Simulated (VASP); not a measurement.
Input of a VASP 6.6.1 run:

The input INCAR:

```
PREC = Accurate
ENCUT = 520
EDIFF = 1E-6
ISMEAR = 0
SIGMA = 0.05
LREAL = F
LASPH = T
NELM = 100
ALGO = Fast
ISIF = 2
LWAVE = F
LCHARG = F
GGA = PS
NBANDS = 16
```

The input KPOINTS:

```
Automatic mesh
0
Gamma
  6 6 6
```

File POSCAR:

```
AcO
1.0
    3.6194845531      0.0000000000      0.0000000000
   -1.8097422766      3.1345655716      0.0000000000
    0.0000000000      0.0000000000      3.5324375997
Ac O
1 1
Direct
    0.0000000000      0.0000000000      0.0000000000
    0.6666666667      0.3333333333      0.5000000000
```

Potentials or basis: VASP PAW PBE potentials, release 64 (Ac, O).

Command:

```console
$ cat potpaw_PBE.64/Ac/POTCAR potpaw_PBE.64/O/POTCAR > POTCAR
$ mpirun -np 1 vasp_std > vasp.out
```

Task: What does it give for the band gap on the k mesh?

Result: Zero (an odd number of electrons rules out a gap without spin polarisation).

Task: Estimate the pressure.

Result: -3.8 GPa.

Stress tensor (GPa, compression positive):
```
-2.36  0.00  0.00
 0.00 -2.36  0.00
 0.00  0.00 -6.79
```

Caveat: the cell stands under tension; the PAW data sets were made with another functional, which shifts forces and pressure a little; spin-orbit coupling is left out, which moves the levels of the heavy elements; an odd number of electrons without spin polarisation forces a metal; a magnetic or distorted state may lie lower.

Timing: the PBEsol single point behind this (2 atoms in its input) took 29 s (wall time) on one MPI rank of AMD EPYC 9R45 (Zen 5). The host was shared with other jobs.
